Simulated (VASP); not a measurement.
# HfC2 (I4/mmm) in VASP: notebook

Runs on HfC2. Level: PBEsol. Tasks: single point.

All numbers are computed with VASP 6.6.1; they aren't measurements. Logs are shortened: lines on timing, memory, paths and dates and some standing lists are left out, and cuts for length are marked.

### Step 1. The cell of the first run

It takes space group I4/mmm (No. 139, tetragonal). The conventional cell has a = 3.262 Å, b = 3.262 Å, c = 5.794 Å, α = 90.00°, β = 90.00°, γ = 90.00°. Within 2.9 Å of Hf (site symmetry 4/mmm) lie 10 C at 2.23 to 2.40 Å. C (site symmetry 4mm) has 1 C at 1.34 Å within 1.8 Å.

### Step 2. Single point, PBEsol (10.28 Å³/atom)

Input file INCAR:

```
ALGO = Normal
EDIFF = 1E-6
ENCUT = 520
GGA = PS
ISIF = 2
ISMEAR = 0
LASPH = True
LCHARG = True
LELF = True
LREAL = False
LVHAR = True
LWAVE = False
NBANDS = 16
NELM = 60
PREC = Accurate
SIGMA = 0.05
```

Input file KPOINTS:

```
k-points
0
Gamma
  12 12 12
```

Input file POSCAR:

```
HfC2
1.0
   -1.6309556879      1.6309556879      2.8972463895
    1.6309556879     -1.6309556879      2.8972463895
    1.6309556879      1.6309556879     -2.8972463895
Hf C
1 2
Direct
    0.0000000000      0.0000000000      0.0000000000
    0.3847318272      0.3847318272      0.0000000000
    0.6152681728      0.6152681728      0.0000000000
```

Potentials or basis: VASP PAW PBE potentials, release 64 (Hf_pv, C).

Launch:

```console
cat potpaw_PBE.64/Hf_pv/POTCAR potpaw_PBE.64/C/POTCAR > POTCAR
mpirun -np 1 vasp_std > vasp.out
```

OUTCAR:

```text
EDIFF = 1E-6
   ENCUT = 520
   GGA = PS
   ISIF = 2
   ISMEAR = 0
   LASPH = True
   LREAL = False
   NELM = 60
   PREC = Accurate

 ion  position               nearest neighbor table
   1  0.000  0.000  0.000-   2 2.23   3 2.23   3 2.40   3 2.40   2 2.40   2 2.40   3 2.40   3 2.40
                             2 2.40   2 2.40
   2  0.385  0.385  0.000-   3 1.34   1 2.23   1 2.40   1 2.40   1 2.40   1 2.40
   3  0.615  0.615  0.000-   2 1.34   1 2.23   1 2.40   1 2.40   1 2.40   1 2.40

  LATTYP: Found a body centered tetragonal cell.
 ALAT       =     3.2619113758
 C/A-ratio  =     1.7764102428

  Lattice vectors:

 A1 = (  -1.6309556879,   1.6309556879,   2.8972463895)
 A2 = (   1.6309556879,  -1.6309556879,   2.8972463895)
 A3 = (   1.6309556879,   1.6309556879,  -2.8972463895)

Analysis of symmetry for initial positions (statically):
=====================================================================
 Subroutine PRICEL returns:
 Original cell was already a primitive cell.

 Routine SETGRP: Setting up the symmetry group for a
 body centered tetragonal supercell.

 Subroutine GETGRP returns: Found 16 space group operations
 (whereof 16 operations were pure point group operations)
 out of a pool of 16 trial point group operations.

The static configuration has the point symmetry D_4h.

Analysis of symmetry for dynamics (positions and initial velocities):
=====================================================================
 Subroutine PRICEL returns:
 Original cell was already a primitive cell.

 Routine SETGRP: Setting up the symmetry group for a
 body centered tetragonal supercell.

 Subroutine GETGRP returns: Found 16 space group operations
 (whereof 16 operations were pure point group operations)
 out of a pool of 16 trial point group operations.

The dynamic configuration has the point symmetry D_4h.

 Subroutine INISYM returns: Found 16 space group operations
 (whereof 16 operations are pure point group operations),
 and found     1 'primitive' translations

----------------------------------------------------------------------------------------

                                     Primitive cell

  volume of cell :      30.8269

  direct lattice vectors                    reciprocal lattice vectors
    -1.630955688  1.630955688  2.897246389     0.000000000  0.306568721  0.172577659
     1.630955688 -1.630955688  2.897246389     0.306568721  0.000000000  0.172577659
     1.630955688  1.630955688 -2.897246389     0.306568721  0.306568721  0.000000000

  length of vectors
     3.703251214  3.703251214  3.703251214     0.351805954  0.351805954  0.433553644

  position of ions in fractional coordinates (direct lattice)
     0.000000000  0.000000000  0.000000000
     0.384731827  0.384731827  0.000000000
     0.615268173  0.615268173  0.000000000

  ion indices of the primitive-cell ions
   primitive index   ion index
                 1           1
                 2           2
                 3           3

----------------------------------------------------------------------------------------

 KPOINTS: k-points

Automatic generation of k-mesh.
 Grid dimensions read from file:
 generate k-points for:   12   12   12

 Generating k-lattice:

  Cartesian coordinates                     Fractional coordinates (reciprocal lattice)
     0.000000000  0.025547393  0.014381472     0.083333333  0.000000000  0.000000000
     0.025547393  0.000000000  0.014381472     0.000000000  0.083333333  0.000000000
     0.025547393  0.025547393  0.000000000     0.000000000  0.000000000  0.083333333

  Length of vectors
     0.029317163  0.029317163  0.036129470

  Shift w.r.t. Gamma in fractional coordinates (k-lattice)
     0.000000000  0.000000000  0.000000000

 Subroutine IBZKPT returns following result:
 ===========================================

 Found    163 irreducible k-points:

 Following reciprocal coordinates:
            Coordinates               Weight
  0.000000  0.000000  0.000000      1.000000
  0.083333 -0.000000  0.000000      8.000000
  0.166667  0.000000  0.000000      8.000000
  0.250000  0.000000  0.000000      8.000000
  0.333333 -0.000000  0.000000      8.000000
  0.416667  0.000000 -0.000000      8.000000
[... 16 lines left out ...]
  0.500000  0.166667  0.000000     16.000000
 -0.416667  0.166667  0.000000     16.000000
 [... further k-points ...]
   k-points           NKPTS =    163   k-points in BZ     NKDIM =    163   number of bands    NBANDS=     16
   number of dos      NEDOS =    301   number of ions     NIONS =      3
   total plane-waves  NPLWV =  21952
   dimension x,y,z NGX =    28 NGY =   28 NGZ =   28
   dimension x,y,z NGXF=    56 NGYF=   56 NGZF=   56
   ions per type =               1   2
   NGX,Y,Z   is equivalent  to a cutoff of  12.57, 12.57, 12.57 a.u.
   NGXF,Y,Z  is equivalent  to a cutoff of  25.14, 25.14, 25.14 a.u.
 SYSTEM =  unknown system
   PREC   = accura    normal or accurate (medium, high low for compatibility)
   ISTART =      0    job   : 0-new  1-cont  2-samecut
   ICHARG =      2    charge: 1-file 2-atom 10-const
   ISPIN  =      1    spin polarized calculation?
   LNONCOLLINEAR =      F non collinear calculations
   LSORBIT =      F    spin-orbit coupling
   LASPH  =      T    aspherical Exc in radial PAW
   ENCUT  =  520.0 eV  38.22 Ry    6.18 a.u.   6.89  6.89  6.89*2*pi/ulx,y,z
   NELM   =     60;   NELMIN=  2; NELMDL= -5     # of ELM steps
   EDIFF  = 0.1E-05   stopping-criterion for ELM
   LREAL  =      F    real-space projection
   EDIFFG = 0.1E-04   stopping-criterion for IOM
   NSW    =      0    number of steps for IOM
   IBRION =     -1    ionic relax: 0-MD 1-quasi-New 2-CG
   NFREE  =      0    steps in history (QN), initial steepest desc. (CG)
   ISIF   =      2    stress and relaxation
   ISYM   =      2    0-nonsym 1-usesym 2-fastsym
   POTIM  = 0.5000    time-step for ionic-motion
   TEBEG  =    0.0;   TEEND  =   0.0 temperature during run
   PSTRESS=    0.0 pullay stress
   NELECT =      18.0000    total number of electrons
   NUPDOWN=      -1.0000    fix difference up-down
   EMIN   =  10.00;   EMAX   =-10.00  energy-range for DOS
   EFERMI =   0.00;   METHOD = LEGACY
   ISMEAR =     0;   SIGMA  =   0.05  broadening in eV -4-tet -1-fermi 0-gaus
   EFERMI_NEDOS =   21; number of points for ismear=-14 and -15
   IALGO  =     38    algorithm
   IMIX   =      4    mixing-type and parameters
     AMIX     =   0.40;   BMIX     =  1.00
     AMIX_MAG =   1.60;   BMIX_MAG =  1.00
  volume/ion in A,a.u.               =      10.28        69.34
  Fermi-wavevector in a.u.,A,eV,Ry     =   1.368324  2.585758 25.474348  1.872312
  Thomas-Fermi vector in A             =   2.494299
   LORBIT       =      0    0 simple, 1 ext, 2 COOP (PROOUT), +10 PAW based schemes
   GGA     = PS    functional components
   LHFCALC =     F    Hartree Fock is set to
   AEXX    =    0.0000 exact exchange contribution
   IVDW    =     0    specifies the selected vdW correction
   LEPSILON=     F    determine dielectric tensor
   LRPA    =     F    only Hartree local field effects (RPA)
 non-spin polarized calculation
 Gauss-broadening in eV      SIGMA  =   0.05
  energy-cutoff  :      520.00
  volume of cell :       30.83
 maximum number of plane-waves:       852
   NGX = 13   NGY = 13   NGZ = 13

 number of electron      18.0000002 magnetization

 Free energy of the ion-electron system (eV)
  ---------------------------------------------------
  ext. energy  EPLUGINS =         0.00000000
  ---------------------------------------------------
  free energy    TOTEN  =       -29.88128180 eV

  energy without entropy =      -29.88016690  energy(sigma->0) =      -29.88072435

 E-fermi :   7.4967     XC(G=0): -12.5949

 val. band max:        7.4860335867   @ k =  -0.2500  -0.3333   0.0833
 cond. band min:       7.4989488290   @ k =  -0.1667   0.0833   0.0000
 fundamental gap:      0.0129152423
 Fermi energy:         7.4966879876

 k-point     1 :       0.0000    0.0000    0.0000
  band No.  band energies     occupation
      1     -23.4851      2.00000
      2     -23.4851      2.00000
      3     -23.3284      2.00000
      4      -9.8609      2.00000
      5      -0.3039      2.00000
      6       2.7490      2.00000
[... 8 lines left out ...]
     15      16.6606      0.00000
     16      16.6606      0.00000

 k-point     2 :       0.0833   -0.0000    0.0000
  band No.  band energies     occupation
      1     -23.5194      2.00000
      2     -23.4833      2.00000
      3     -23.3356      2.00000
      4      -9.7494      2.00000
      5      -0.3877      2.00000
      6       2.6461      2.00000
[... 8 lines left out ...]
     15      16.1242      0.00000
     16      16.4133      0.00000

 k-point     3 :       0.1667    0.0000    0.0000
  band No.  band energies     occupation
      1     -23.6136      2.00000
      2     -23.4784      2.00000
      3     -23.3531      2.00000
      4      -9.4352      2.00000
      5      -0.6670      2.00000
      6       2.5123      2.00000
[... 8 lines left out ...]
     15      15.6865      0.00000
     16      17.2955      0.00000

 k-point     4 :       0.2500    0.0000    0.0000
  band No.  band energies     occupation
      1     -23.7405      2.00000
      2     -23.4716      2.00000
      3     -23.3750      2.00000
      4      -8.9780      2.00000
      5      -1.1509      2.00000
      6       1.8273      2.00000
[... 8 lines left out ...]
     15      14.5503      0.00000
     16      17.4182      0.00000

 k-point     5 :       0.3333   -0.0000    0.0000
  band No.  band energies     occupation
      1     -23.8643      2.00000
      2     -23.4647      2.00000
      3     -23.3958      2.00000
      4      -8.4740      2.00000
      5      -1.7345      2.00000
      6       1.1401      2.00000
[... 8 lines left out ...]
     15      14.4496      0.00000
     16      16.7054      0.00000

 k-point     6 :       0.4167    0.0000   -0.0000
  band No.  band energies     occupation
      1     -23.9528      2.00000
      2     -23.4597      2.00000
      3     -23.4107      2.00000
      4      -8.0588      2.00000
      5      -2.2264      2.00000
      6       0.7212      2.00000
[... 8 lines left out ...]
     15      15.6732      0.00000
     16      15.8509      0.00000

 k-point     7 :       0.5000    0.0000    0.0000
  band No.  band energies     occupation
      1     -23.9848      2.00000
      2     -23.4578      2.00000
      3     -23.4162      2.00000
      4      -7.8927      2.00000
      5      -2.4230      2.00000
      6       0.5814      2.00000
[... 8 lines left out ...]
     15      15.2469      0.00000
     16      16.1699      0.00000

 k-point     8 :       0.0833    0.0833    0.0000
  band No.  band energies     occupation
      1     -23.5287      2.00000
      2     -23.5111      2.00000
      3     -23.3504      2.00000
      4      -9.6103      2.00000
      5      -0.6515      2.00000
      6       2.8884      2.00000
[... 8 lines left out ...]
     15      16.4058      0.00000
     16      16.6815      0.00000

 k-point     9 :       0.1667    0.0833    0.0000
  band No.  band energies     occupation
      1     -23.6187      2.00000
      2     -23.5135      2.00000
      3     -23.3702      2.00000
      4      -9.2894      2.00000
      5      -1.0158      2.00000
      6       2.3346      2.00000
[... 8 lines left out ...]
     15      15.7905      0.00000
     16      17.1642      0.00000
[... 172 lines left out ...]
 k-point    19 :       0.1667    0.1667    0.0000
  band No.  band energies     occupation
      1     -23.6379      2.00000
      2     -23.5837      2.00000
      3     -23.3884      2.00000
      4      -9.0102      2.00000
      5      -1.3564      2.00000
      6       1.7871      2.00000
[... 8 lines left out ...]
     15      15.8200      0.00000
     16      16.5555      0.00000

 k-point    20 :       0.2500    0.1667    0.0000
  band No.  band energies     occupation
      1     -23.7386      2.00000
      2     -23.5926      2.00000
      3     -23.4056      2.00000
      4      -8.6664      2.00000
      5      -1.6636      2.00000
      6       1.3261      2.00000
[... 8 lines left out ...]
     15      15.3151      0.00000
     16      16.9135      0.00000

 k-point    21 :       0.3333    0.1667    0.0000
  band No.  band energies     occupation
      1     -23.8491      2.00000
      2     -23.5809      2.00000
      3     -23.4181      2.00000
      4      -8.3491      2.00000
      5      -1.8879      2.00000
      6       1.0294      2.00000
[... 8 lines left out ...]
     15      14.8388      0.00000
     16      17.5329      0.00000

 k-point    22 :       0.4167    0.1667    0.0000
  band No.  band energies     occupation
      1     -23.9260      2.00000
      2     -23.5677      2.00000
      3     -23.4218      2.00000
      4      -8.1508      2.00000
      5      -1.9548      2.00000
      6       0.8581      2.00000
[... 8 lines left out ...]
     15      14.6025      0.00000
     16      17.5312      0.00000

 k-point    23 :       0.5000    0.1667    0.0000
  band No.  band energies     occupation
      1     -23.9499      2.00000
      2     -23.5594      2.00000
      3     -23.4141      2.00000
      4      -8.1338      2.00000
      5      -1.8099      2.00000
      6       0.7387      2.00000
[... 8 lines left out ...]
     15      14.9137      0.00000
     16      17.2760      0.00000

 k-point    24 :      -0.4167    0.1667    0.0000
  band No.  band energies     occupation
      1     -23.9151      2.00000
      2     -23.5583      2.00000
      3     -23.3969      2.00000
      4      -8.3005      2.00000
      5      -1.4598      2.00000
      6       0.7523      2.00000
[... 8 lines left out ...]
     15      15.7249      0.00000
     16      17.4764      0.00000

 [... further k-points ...]
[... 5 lines left out ...]
  --------------------------------------------------------------------------------------
  -------------------------------------------------------------------------------------
  Total        1.5620675      1.5620675      1.7177442      0.0000000      0.0000000     -0.0000000
  in kB       81.1859032     81.1859032     89.2769483      0.0000000      0.0000000     -0.0000000
  external PRESSURE =      83.8829182 kB  Pullay stress =       0.0000000 kB

 VOLUME and BASIS-vectors are now :
 -----------------------------------------------------------------------------
  energy-cutoff  :      520.00
  volume of cell :       30.83
      direct lattice vectors                 reciprocal lattice vectors
    -1.630955688  1.630955688  2.897246389     0.000000000  0.306568721  0.172577659
     1.630955688 -1.630955688  2.897246389     0.306568721  0.000000000  0.172577659
     1.630955688  1.630955688 -2.897246389     0.306568721  0.306568721  0.000000000

 POSITION                                       TOTAL-FORCE (eV/Angst)
 -----------------------------------------------------------------------------------
      0.00000      0.00000      0.00000         0.000000      0.000000      0.000000
      0.00000      0.00000      2.22933        -0.000000     -0.000000     -0.114657
      0.00000      0.00000      3.56517        -0.000000     -0.000000      0.114657
 -----------------------------------------------------------------------------------
    total drift:                                0.000000     -0.000000      0.000000

  FREE ENERGIE OF THE ION-ELECTRON SYSTEM (eV)
  ---------------------------------------------------
  free  energy   TOTEN  =       -29.8812818009 eV

  energy  without entropy=      -29.8801668956  energy(sigma->0) =      -29.88072435
```

It took 36 s on 1 thread of AMD EPYC 9R45 (Zen 5), shared host; peak memory 0.19 GiB.

Results:

| Quantity | Value |
| --- | --- |
| Free energy | -29.8813 eV |
| Pressure | 8.4 GPa |
| Largest force | 0.115 eV/Å |
| Band gap on the k mesh | zero (bands 9 and 10 overlap by 4.04 eV) |

Forces on the atoms (eV/Å):
```
Hf   0.000  0.000  0.000
C    0.000  0.000 -0.115
C    0.000  0.000  0.115
```

Stress tensor (GPa, compression positive):
```
8.12 0.00 0.00
0.00 8.12 0.00
0.00 0.00 8.93
```

Caveat: the cell stands under pressure; the PAW data sets were made with another functional, which shifts forces and pressure a little; spin-orbit coupling is left out, which moves the levels of the heavy elements.

### Step 3. Single point, PBEsol (10.49 Å³/atom)

This run uses another cell than the first one, of 10.49 Å³/atom.

Input file INCAR:

```
  ALGO = Normal
  EDIFF = 1E-6
  ENCUT = 520
  GGA = PS
  ISIF = 2
  ISMEAR = 0
  LASPH = T
  LCHARG = F
  LREAL = F
  LWAVE = F
  NBANDS = 16
  NELM = 100
  PREC = Accurate
  SIGMA = 0.05
```

KPOINTS is that of step 2.

Input file POSCAR:

```
HfC2
1.0
   -1.6441600316      1.6441600316      2.9102910462
    1.6441600316     -1.6441600316      2.9102910462
    1.6441600316      1.6441600316     -2.9102910462
Hf C
1 2
Direct
    0.0000000000      0.0000000000      0.0000000000
    0.3851155881      0.3851155881      0.0000000000
    0.6148844119      0.6148844119      0.0000000000
```

Potentials or basis: VASP PAW PBE potentials, release 64 (Hf_pv, C).

Launch:

```console
cat potpaw_PBE.64/Hf_pv/POTCAR potpaw_PBE.64/C/POTCAR > POTCAR
mpirun -np 1 vasp_std > vasp.out
```

It took 33 s on 1 thread of AMD EPYC 9R45 (Zen 5), shared host; peak memory 0.19 GiB.

The run converged. Its results:

```
Free energy            : -29.9044 eV
Pressure               : 3.5 GPa
Largest force          : 0.113 eV/Å
Band gap on the k mesh : zero (bands 9 and 10 overlap by 3.97 eV)
```

Forces on the atoms (eV/Å):
```
Hf   0.000  0.000  0.000
C    0.000  0.000 -0.113
C    0.000  0.000  0.113
```

Stress tensor (GPa, compression positive):
```
3.28 0.00 0.00
0.00 3.28 0.00
0.00 0.00 4.05
```

Levels at points of the mesh, in eV from the Fermi level:
```
           k point  band 5  band 6  band 7  band 8  band 9  band 10  band 11  band 12  band 13  band 14
(0.00, 0.00, 0.00)   -7.71   -4.79   -3.30   -3.30   -2.21    -2.21    -1.43     2.20     2.40     8.17
(0.50, 0.00, 0.00)   -9.82   -6.86   -6.11   -4.28    1.61     2.18     2.38     2.80     3.54     6.50
(0.50, 0.50, 0.00)   -6.48   -6.31   -5.27   -5.24   -4.35     0.99     4.44     5.21     5.65     7.01
(0.50, 0.50, 0.50)   -9.09   -4.50   -4.50   -3.16   -2.75     2.87     3.00     3.00     3.57     5.55
```

Caveat: the cell stands under pressure; the PAW data sets were made with another functional, which shifts forces and pressure a little; spin-orbit coupling is left out, which moves the levels of the heavy elements.

The gap in the log of VASP goes by the Fermi energy; the results here count the filled bands.